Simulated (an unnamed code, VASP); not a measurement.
Two plane-wave programs on CdTe

```
Cd Te
1.0
     4.67919    0.00000    0.00000
     0.00000    6.61737    0.00000
     0.00000    0.00000   26.69797
Cd Te
6 6
Cartesian
  2.3396 3.3087 7.5000
  0.0000 0.0000 9.8396
  2.3396 3.3087 12.1792
  0.0000 0.0000 14.5188
  2.3396 3.3087 16.8584
  0.0000 0.0000 19.1980
  0.0000 4.9630 7.5000
  2.3396 1.6543 9.8396
  0.0000 4.9630 12.1792
  2.3396 1.6543 14.5188
  0.0000 4.9630 16.8584
  2.3396 1.6543 19.1980
```

Alike in both runs: task relaxation of the atoms; functional PBE; k mesh 8 × 5 × 1; occupations gaussian, width 0.05 eV; no spin polarisation.

```csv
,VASP,unnamed code
version,VASP 6.6.1,unnamed code
potentials or method,"VASP PAW PBE potentials, release 64 (Cd, Te)","scalar-relativistic, plane waves, PAW"
plane-wave cutoff (eV),520,420
valence electrons in the cell,108,216
```

```csv
,VASP,unnamed code,unnamed code less VASP
"gap on the k mesh at the Fermi level, each at its own relaxed structure (eV)",1.14,1.16,+0.016
```

VASP's potentials hold 108 valence electrons a cell and the unnamed code's 216, so a difference there can come from the potentials and not from the codes. The unnamed code's warnings: xc potential rough in thin density.

Spin-orbit coupling is off throughout.

How long it took:

- unnamed code: 298 s of wall time on 2 threads of an Intel Xeon 6975P-C (Granite Rapids), started by `dft run input.yaml --threads 2 --pin off --max-ram 5120MiB --backend cpu --events-out ev --progress --plain --runs-dir out`.

Each time is that of a single run on a host shared with other jobs, which can slow it. The unnamed code's time covers its whole relaxation, of 6 steps. The unnamed code was a development build. These times show the scale of the cost.
